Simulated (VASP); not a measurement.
# WS2 in VASP: notebook

Aim: see how the results for WS2 move with the level of theory and the settings. Levels: LDA, PBE. Tasks: single point.

Everything below comes from runs of VASP 6.6.1. Logs are shortened: lines on timing, memory, paths and dates and some standing lists are left out, and cuts for length are marked.

## 1. The cell of the first run

The typed cell holds 6 atoms: a = 3.127 Å, b = 3.127 Å, c = 12.165 Å, α = 90.00°, β = 90.00°, γ = 120.00°.

## 2. Single point, LDA

INCAR reads:

```
  PREC = Accurate
  ENCUT = 500
  EDIFF = 1E-6
  ISMEAR = -1
  SIGMA = 0.01
  LREAL = False
  LASPH = True
  NELM = 120
  ALGO = Normal
  ISIF = 2
  LWAVE = False
  LCHARG = True
  GGA = CA
  LELF = True
  LVHAR = True
  NBANDS = 35
  GGA_COMPAT = False
```

KPOINTS reads:

```
Automatic mesh
0
Gamma
  10 10 3
```

POSCAR reads:

```
WS2
1.0
    3.1270831548     -0.0000000283      0.0000000000
   -1.5635415528      2.7081334660      0.0000000000
    0.0000000000      0.0000000000     12.1647637133
W S
2 4
Direct
    0.3341638970      0.6658361028      0.2499999999
    0.6658361028      0.3341638970      0.7499999998
    0.3339419862      0.6662449873      0.6193501714
    0.6662449873      0.3339419861      0.1193501716
    0.3337550125      0.6660580136      0.8806498282
    0.6660580136      0.3337550125      0.3806498283
```

Potentials or basis: VASP PAW LDA potentials, release 64 (W_sv, S).

Run with:

```bash
$ cat potpaw_LDA.64/W_sv/POTCAR potpaw_LDA.64/S/POTCAR > POTCAR
$ mpirun -np 1 vasp_std > vasp.out
```

OUTCAR:

```text
PREC = Accurate
   ENCUT = 500
   EDIFF = 1E-6
   ISMEAR = -1
   LREAL = False
   LASPH = True
   NELM = 120
   ISIF = 2
   GGA = CA

 ion  position               nearest neighbor table
   1  0.334  0.666  0.250-   4 2.40   6 2.40   4 2.41   6 2.41   4 2.41   6 2.41
   2  0.666  0.334  0.750-   3 2.40   5 2.40   3 2.41   5 2.41   5 2.41   3 2.41
   3  0.334  0.666  0.619-   2 2.40   2 2.41   2 2.41
   4  0.666  0.334  0.119-   1 2.40   1 2.41   1 2.41
   5  0.334  0.666  0.881-   2 2.40   2 2.41   2 2.41
   6  0.666  0.334  0.381-   1 2.40   1 2.41   1 2.41

  LATTYP: Found a hexagonal cell.
 ALAT       =     3.1270831548
 C/A-ratio  =     3.8901311897

  Lattice vectors:

 A1 = (   3.1270831548,  -0.0000000283,   0.0000000000)
 A2 = (  -1.5635415528,   2.7081334660,   0.0000000000)
 A3 = (   0.0000000000,   0.0000000000,  12.1647637133)

Analysis of symmetry for initial positions (statically):
=====================================================================
 Subroutine PRICEL returns:
 Original cell was already a primitive cell.

 Routine SETGRP: Setting up the symmetry group for a
 hexagonal supercell.

 Subroutine GETGRP returns: Found  4 space group operations
 (whereof  2 operations were pure point group operations)
 out of a pool of 24 trial point group operations.

The static configuration has the point symmetry S_2 .
 The point group associated with its full space group is C_2h.

Analysis of symmetry for dynamics (positions and initial velocities):
=====================================================================
 Subroutine PRICEL returns:
 Original cell was already a primitive cell.

 Routine SETGRP: Setting up the symmetry group for a
 hexagonal supercell.

 Subroutine GETGRP returns: Found  4 space group operations
 (whereof  2 operations were pure point group operations)
 out of a pool of 24 trial point group operations.

The dynamic configuration has the point symmetry S_2 .
 The point group associated with its full space group is C_2h.

 Subroutine INISYM returns: Found  4 space group operations
 (whereof  2 operations are pure point group operations),
 and found     1 'primitive' translations

----------------------------------------------------------------------------------------

                                     Primitive cell

  volume of cell :     103.0180

  direct lattice vectors                    reciprocal lattice vectors
     3.127083155 -0.000000028  0.000000000     0.319786829  0.184629008  0.000000000
    -1.563541553  2.708133466  0.000000000     0.000000003  0.369258021  0.000000000
     0.000000000  0.000000000 12.164763713     0.000000000  0.000000000  0.082204638
[... 98 lines left out ...]
   ISIF   =      2    stress and relaxation
   ISYM   =      2    0-nonsym 1-usesym 2-fastsym
   POTIM  = 0.5000    time-step for ionic-motion
   TEBEG  =    0.0;   TEEND  =   0.0 temperature during run
   PSTRESS=    0.0 pullay stress
   NELECT =      52.0000    total number of electrons
   NUPDOWN=      -1.0000    fix difference up-down
   EMIN   =  10.00;   EMAX   =-10.00  energy-range for DOS
   EFERMI =   0.00;   METHOD = LEGACY
   ISMEAR =    -1;   SIGMA  =   0.01  broadening in eV -4-tet -1-fermi 0-gaus
   EFERMI_NEDOS =   21; number of points for ismear=-14 and -15
   IALGO  =     38    algorithm
   IMIX   =      4    mixing-type and parameters
     AMIX     =   0.40;   BMIX     =  1.00
     AMIX_MAG =   1.60;   BMIX_MAG =  1.00
  volume/ion in A,a.u.               =      17.17       115.87
  Fermi-wavevector in a.u.,A,eV,Ry     =   1.303482  2.463223 23.117171  1.699064
  Thomas-Fermi vector in A             =   2.434481
   LORBIT       =      0    0 simple, 1 ext, 2 COOP (PROOUT), +10 PAW based schemes
   GGA     = CA    functional components
   LHFCALC =     F    Hartree Fock is set to
   AEXX    =    0.0000 exact exchange contribution
   IVDW    =     0    specifies the selected vdW correction
   LEPSILON=     F    determine dielectric tensor
   LRPA    =     F    only Hartree local field effects (RPA)
 non-spin polarized calculation
  energy-cutoff  :      500.00
  volume of cell :      103.02
 maximum number of plane-waves:      2625
   NGX = 11   NGY = 11   NGZ = 45

 number of electron      52.0000003 magnetization

 Free energy of the ion-electron system (eV)
  ---------------------------------------------------
  ext. energy  EPLUGINS =         0.00000000
  ---------------------------------------------------
  free energy    TOTEN  =       -52.49887884 eV

  energy without entropy =      -52.49887884  energy(sigma->0) =      -52.49887884

 E-fermi :   7.9561     XC(G=0): -11.4463

 val. band max:        7.6973274393   @ k =   0.0000   0.0000   0.0000
 cond. band min:       8.5910709499   @ k =   0.2000   0.2000   0.0000
 fundamental gap:      0.8937435106
 Fermi energy:         7.9560525874

 k-point     1 :       0.0000    0.0000    0.0000
  band No.  band energies     occupation
      1     -66.3995      2.00000
      2     -66.3995      2.00000
      3     -30.9476      2.00000
      4     -30.9475      2.00000
      5     -30.7223      2.00000
      6     -30.7223      2.00000
[... 901 lines left out ...]
     34      12.4625      0.00000
     35      14.2044      0.00000

 [... further k-points ...]

------------------------ aborting loop because EDIFF is reached ----------------------------------------

  FORCE on cell =-STRESS in cart. coord.  units (eV):
  Direction    XX          YY          ZZ          XY          YZ          ZX
  --------------------------------------------------------------------------------------
  -------------------------------------------------------------------------------------
  Total       -0.9765814     -1.0703060     -3.1040069     -0.0811680      0.0149294      0.0086195
  in kB      -15.1881837    -16.6458273    -48.2747560     -1.2623564      0.2321883      0.1340539
  external PRESSURE =     -26.7029223 kB  Pullay stress =       0.0000000 kB

 VOLUME and BASIS-vectors are now :
 -----------------------------------------------------------------------------
  energy-cutoff  :      500.00
  volume of cell :      103.02
      direct lattice vectors                 reciprocal lattice vectors
     3.127083155 -0.000000028  0.000000000     0.319786829  0.184629008  0.000000000
    -1.563541553  2.708133466  0.000000000     0.000000003  0.369258021  0.000000000
     0.000000000  0.000000000 12.164763713     0.000000000  0.000000000  0.082204638

 POSITION                                       TOTAL-FORCE (eV/Angst)
 -----------------------------------------------------------------------------------
      0.00390      1.80317      3.04119        -0.132600      0.076557      0.000000
      1.55965      0.90496      9.12357         0.132600     -0.076557     -0.000000
      0.00256      1.80428      7.53425        -0.067525      0.035669      0.509422
      1.56127      0.90436      1.45187         0.064653     -0.040643      0.509422
      0.00227      1.80377     10.71290        -0.064653      0.040643     -0.509422
      1.56098      0.90385      4.63052         0.067525     -0.035669     -0.509422
 -----------------------------------------------------------------------------------
    total drift:                                0.000001      0.000001      0.000006

  FREE ENERGIE OF THE ION-ELECTRON SYSTEM (eV)
  ---------------------------------------------------
  free  energy   TOTEN  =       -52.4988788445 eV

  energy  without entropy=      -52.4988788445  energy(sigma->0) =      -52.49887884
```

OSZICAR:

```text
N       E                     dE             d eps       ncg     rms          rms(c)
DAV:   1     0.496504576370E+03    0.49650E+03   -0.27864E+04  6556   0.145E+03
DAV:   2    -0.229676215749E+02   -0.51947E+03   -0.50136E+03  6972   0.407E+02
DAV:   3    -0.544090771766E+02   -0.31441E+02   -0.30902E+02  7452   0.953E+01
DAV:   4    -0.551454214381E+02   -0.73634E+00   -0.73318E+00  7267   0.153E+01
DAV:   5    -0.551593718446E+02   -0.13950E-01   -0.13944E-01  7194   0.224E+00    0.390E+01
DAV:   6    -0.529290121456E+02    0.22304E+01   -0.75300E+00  6830   0.184E+01    0.163E+01
DAV:   7    -0.526952867859E+02    0.23373E+00   -0.29393E+00  6525   0.886E+00    0.678E+00
DAV:   8    -0.525010250271E+02    0.19426E+00   -0.46509E-01  6807   0.471E+00    0.210E+00
DAV:   9    -0.525024383771E+02   -0.14133E-02   -0.62054E-02  7268   0.123E+00    0.110E+00
DAV:  10    -0.524992432500E+02    0.31951E-02   -0.23685E-02  7054   0.102E+00    0.375E-01
DAV:  11    -0.524989327516E+02    0.31050E-03   -0.32054E-03  6635   0.358E-01    0.196E-01
DAV:  12    -0.524988877498E+02    0.45002E-04   -0.12532E-04  6823   0.708E-02    0.938E-02
DAV:  13    -0.524988788242E+02    0.89257E-05   -0.49128E-05  6922   0.441E-02    0.289E-02
DAV:  14    -0.524988788445E+02   -0.20293E-07   -0.77136E-06  6601   0.159E-02
   1 F= -.52498879E+02 E0= -.52498879E+02  d E =-.103975E-13
```

Wall time 4.3 min (1 thread of Intel Xeon 8259CL, shared host); peak memory 0.34 GiB.

What came out:

```yaml
Free_energy: -52.4989 eV
Pressure: -2.7 GPa
Largest_force: 0.515 eV/Å
Band_gap_on_the_k_mesh: 0.89 eV (least direct gap 2.23 eV)
```

Forces on the atoms (eV/Å):
```
W   -0.133  0.077  0.000
W    0.133 -0.077  0.000
S   -0.068  0.036  0.509
S    0.065 -0.041  0.509
S   -0.065  0.041 -0.509
S    0.068 -0.036 -0.509
```

Stress tensor (GPa, compression positive):
```
-1.52 -0.13  0.01
-0.13 -1.66  0.02
 0.01  0.02 -4.83
```

Caveat: spin-orbit coupling is left out, which moves the levels of the heavy elements. A k mesh can miss the band edges.

## 3. Single point, PBE

INCAR reads:

```
PREC = Accurate
ENCUT = 500
EDIFF = 1E-6
ISMEAR = 0
SIGMA = 0.01
LREAL = False
LASPH = True
NELM = 120
ALGO = Normal
ISIF = 2
LWAVE = False
LCHARG = False
GGA = PE
NBANDS = 35
GGA_COMPAT = False
```

KPOINTS reads:

```
regular mesh
0
Gamma
  10 10 3
```

POSCAR is that of step 2.

Potentials or basis: VASP PAW PBE potentials, release 64 (W_sv, S).

Run with:

```bash
$ cat potpaw_PBE.64/W_sv/POTCAR potpaw_PBE.64/S/POTCAR > POTCAR
$ mpirun -np 1 vasp_std > vasp.out
```

OUTCAR:

```text
PREC = Accurate
   ENCUT = 500
   EDIFF = 1E-6
   ISMEAR = 0
   LREAL = False
   LASPH = True
   NELM = 120
   ISIF = 2
   GGA = PE

 ion  position               nearest neighbor table
   1  0.334  0.666  0.250-   4 2.40   6 2.40   4 2.41   6 2.41   4 2.41   6 2.41
   2  0.666  0.334  0.750-   3 2.40   5 2.40   3 2.41   5 2.41   5 2.41   3 2.41
   3  0.334  0.666  0.619-   2 2.40   2 2.41   2 2.41
   4  0.666  0.334  0.119-   1 2.40   1 2.41   1 2.41
   5  0.334  0.666  0.881-   2 2.40   2 2.41   2 2.41
   6  0.666  0.334  0.381-   1 2.40   1 2.41   1 2.41

  LATTYP: Found a hexagonal cell.
 ALAT       =     3.1270831548
 C/A-ratio  =     3.8901311897

  Lattice vectors:

 A1 = (   3.1270831548,  -0.0000000283,   0.0000000000)
 A2 = (  -1.5635415528,   2.7081334660,   0.0000000000)
 A3 = (   0.0000000000,   0.0000000000,  12.1647637133)

Analysis of symmetry for initial positions (statically):
=====================================================================
 Subroutine PRICEL returns:
[... 184 lines left out ...]
 cond. band min:       8.8181432636   @ k =   0.2000   0.2000   0.0000
 fundamental gap:      0.9784514247
 Fermi energy:         8.1138198495

 k-point     1 :       0.0000    0.0000    0.0000
  band No.  band energies     occupation
      1     -66.7016      2.00000
      2     -66.7016      2.00000
      3     -30.9778      2.00000
      4     -30.9778      2.00000
      5     -30.7672      2.00000
      6     -30.7672      2.00000
[... 901 lines left out ...]
     34      12.6443      0.00000
     35      14.4138      0.00000

 [... further k-points ...]

------------------------ aborting loop because EDIFF is reached ----------------------------------------

  FORCE on cell =-STRESS in cart. coord.  units (eV):
  Direction    XX          YY          ZZ          XY          YZ          ZX
  --------------------------------------------------------------------------------------
  -------------------------------------------------------------------------------------
  Total        4.2734029      4.1682476      2.2646710     -0.0910672      0.0153498      0.0088622
  in kB       66.4616704     64.8262531     35.2210689     -1.4163130      0.2387255      0.1378281
  external PRESSURE =      55.5029975 kB  Pullay stress =       0.0000000 kB

 VOLUME and BASIS-vectors are now :
 -----------------------------------------------------------------------------
  energy-cutoff  :      500.00
  volume of cell :      103.02
      direct lattice vectors                 reciprocal lattice vectors
     3.127083155 -0.000000028  0.000000000     0.319786829  0.184629008  0.000000000
    -1.563541553  2.708133466  0.000000000     0.000000003  0.369258021  0.000000000
     0.000000000  0.000000000 12.164763713     0.000000000  0.000000000  0.082204638

 POSITION                                       TOTAL-FORCE (eV/Angst)
 -----------------------------------------------------------------------------------
      0.00390      1.80317      3.04119        -0.136079      0.078565      0.000000
      1.55965      0.90496      9.12357         0.136079     -0.078565     -0.000000
      0.00256      1.80428      7.53425        -0.069411      0.036657      0.109590
      1.56127      0.90436      1.45187         0.066451     -0.041783      0.109590
      0.00227      1.80377     10.71290        -0.066451      0.041783     -0.109590
      1.56098      0.90385      4.63052         0.069411     -0.036657     -0.109590
 -----------------------------------------------------------------------------------
    total drift:                                0.000001      0.000001      0.000006

  FREE ENERGIE OF THE ION-ELECTRON SYSTEM (eV)
  ---------------------------------------------------
  free  energy   TOTEN  =       -47.1297546185 eV

  energy  without entropy=      -47.1297546185  energy(sigma->0) =      -47.12975462
```

stdout:

```text
POSCAR found type information on POSCAR W S
 POSCAR found :  2 types and       6 ions
 scaLAPACK will be used
 LDA part: xc-table for (Slater+PW92), standard interpolation
 POSCAR, INCAR and KPOINTS ok, starting setup
 FFT: planning ... GRIDC
 FFT: planning ... GRID_SOFT
 FFT: planning ... GRID
 WAVECAR not read
 entering main loop
```

Run time: 4.9 min. Hardware: 1 thread of Intel Xeon 8259CL, shared host; peak memory 0.37 GiB.

What came out:

```yaml
Free_energy: -47.1298 eV
Pressure: 5.6 GPa
Largest_force: 0.157 eV/Å
Band_gap_on_the_k_mesh: 0.98 eV (least direct gap 2.25 eV)
```

Forces in eV/Å, atoms in the order of the input:
```
W   -0.136  0.079  0.000
W    0.136 -0.079  0.000
S   -0.069  0.037  0.110
S    0.066 -0.042  0.110
S   -0.066  0.042 -0.110
S    0.069 -0.037 -0.110
```

Caveat: the cell stands under pressure; spin-orbit coupling is left out, which moves the levels of the heavy elements. A k mesh can miss the band edges.
